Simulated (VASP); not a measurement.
Wanted: the native input for a VASP 6.6.1 run.

| Quantity | Value |
| --- | --- |
| Task | single point |
| Functional | PBE |
| Potentials or basis | VASP PAW PBE potentials, release 64 (Zn, Cu, Sn_d, S) |
| Cutoff | 520 eV |
| k mesh | 6 × 6 × 6 |
| Occupations | fermi-dirac, width 0.02 eV |
| Spin | no spin polarisation |
| Dipole correction | no |
| Further INCAR settings | ALGO = Normal; EDIFF = 1e-07; NBANDS = 46 |

The structure of ZnCu2SnS4 lies in POSCAR:

```
ZnCu2SnS4
1.0
   -2.7355139874      2.7355139874      5.4618137812
    2.7355139874     -2.7355139874      5.4618137812
    2.7355139874      2.7355139874     -5.4618137812
Zn Cu Sn S
1 2 1 4
Direct
    0.2500000000      0.7500000000      0.5000000000
    0.0000000000      0.0000000000      0.0000000000
    0.7500000000      0.2500000000      0.5000000000
    0.5000000000      0.5000000000      0.0000000000
    0.3711013560      0.8956040120      1.0079437563
    0.1043959880      0.1123397443      0.4754973440
    0.8876602557      0.3631575997     -0.0079437563
    0.6368424003      0.6288986440      0.5245026560
```

These files were run (other wordings do the same):

INCAR

```
ALGO = Normal
EDIFF = 1E-7
ENCUT = 520
GGA = PE
ISIF = 2
ISMEAR = -1
LASPH = T
LCHARG = F
LREAL = F
LWAVE = F
NBANDS = 46
NELM = 60
PREC = Accurate
SIGMA = 0.02
```

KPOINTS

```
k-points
0
Gamma
  6 6 6
```

Potentials or basis: VASP PAW PBE potentials, release 64 (Zn, Cu, Sn_d, S).

Run with:

```console
$ cat potpaw_PBE.64/Zn/POTCAR potpaw_PBE.64/Cu/POTCAR potpaw_PBE.64/Sn_d/POTCAR potpaw_PBE.64/S/POTCAR > POTCAR
$ mpirun -np 1 vasp_std > vasp.out
```

It gave:

* Pressure: 0.1 GPa
* Largest force: 0.034 eV/Å
* Band gap on the k mesh: 0.07 eV

Caveat: semilocal functionals underestimate gaps, and a narrow one can read as zero; spin-orbit coupling is left out, which moves the levels of the heavy elements.

It took 4.1 min on 1 thread of Intel(R) Xeon(R) 6975P-C (Granite Rapids), with other jobs on the host, peak memory 0.52 GiB.
